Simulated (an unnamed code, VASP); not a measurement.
## One calculation of CaRe2, two programs

The input INCAR:

```
PREC     = Accurate       # precision mode
ENCUT    = 600            # plane-wave cutoff, eV
EDIFF    = 1E-6           # SCF threshold, eV
ISMEAR   = 1              # smearing method
SIGMA    = 0.0495         # smearing width, eV
LREAL    = False          # projectors in reciprocal space
LASPH    = True           # aspherical terms in the spheres
NELM     = 120            # most SCF steps
ALGO     = Normal         # electronic algorithm
ISIF     = 2              # what is computed and relaxed
LWAVE    = False          # write WAVECAR
LCHARG   = False          # write CHGCAR
GGA      = PE             # functional
NBANDS   = 33             # bands
GGA_COMPAT= False
```

KPOINTS

```
regular mesh
0
Gamma
  8 8 8
```

File POSCAR:

```
CaRe2
1.0
    0.0000000000      3.7701040000      3.7701040000
    3.7701040000      0.0000000000      3.7701040000
    3.7701040000      3.7701040000      0.0000000000
Re Ca
4 2
Direct
    0.6250000000      0.6250000000      0.6250000000
    0.1250000000      0.6250000000      0.6250000000
    0.6250000000      0.6250000000      0.1250000000
    0.6250000000      0.1250000000      0.6250000000
    0.0000000000      0.0000000000      0.0000000000
    0.2500000000      0.2500000000      0.2500000000
```

Input for the unnamed code:

```yaml
crystal:
  lattice:
    - [0.0, 3.770104, 3.770104]
    - [3.770104, 0.0, 3.770104]
    - [3.770104, 3.770104, 0.0]
  atoms:
    - { symbol: Re, position: [0.625, 0.625, 0.625] }
    - { symbol: Re, position: [0.125, 0.625, 0.625] }
    - { symbol: Re, position: [0.625, 0.625, 0.125] }
    - { symbol: Re, position: [0.625, 0.125, 0.625] }
    - { symbol: Ca, position: [0.0, 0.0, 0.0] }
    - { symbol: Ca, position: [0.25, 0.25, 0.25] }
  symmetry: { tolerance: 0.0003 }
kpoints:
  mp_grid: { grid: [8, 8, 8], shift: [0, 0, 0] }
  band_path:
    path:
      - [0.0, 0.0, 0.0]
      - [0.5, 0.0, 0.5]
      - [0.625, 0.25, 0.625]
      - [0.375, 0.375, 0.75]
      - [0.0, 0.0, 0.0]
      - [0.5, 0.5, 0.5]
      - [0.5, 0.25, 0.75]
      - [0.5, 0.0, 0.5]
    npoints: 8
magnetization:
  spin_polarized: false
scf:
  occupations: { method: cold, width: 0.0495 }
  lower_state_search: "off"
  max_iter: 200
hamiltonian:
  pseudopotentials: { kind: paw }
  xc: pbe
basis:
  ecutwfc: 420
  fft_grid_basis: typed
output:
  forces: true
  stress: true
  eigenvalues: true
  bader: true
  populations: true
  elf: true
  write_potential: true
  volumetric_format: npy
  dos:
    e_range: [-12, 8]
    de: 0.05
    projected: { site_lists: { Ca: [Ca], Re: [Re] } }
checkpoint:
  read: saved_state
```

Alike in both runs: task single point; functional PBE; k mesh 8 × 8 × 8; no spin polarisation.

|  | VASP | unnamed code |
| --- | --- | --- |
| version | VASP 6.6.1 | unnamed code |
| potentials or method | VASP PAW PBE potentials, release 64 (Re, Ca_sv) | PAW plane waves |
| plane-wave cutoff (eV) | 600 | 420 |
| occupations | methfessel-paxton of order 1, width 0.0495 eV | cold, width 0.0495 eV |
| valence electrons in the cell | 48 | 80 |

```tsv
	VASP	unnamed code	unnamed code less VASP
pressure (GPa)	8.7	8.9	+0.23
```

VASP's potentials hold 48 valence electrons a cell and the unnamed code's 80, so a difference there can come from the potentials and not from the codes.

Neither program's run includes spin-orbit coupling.
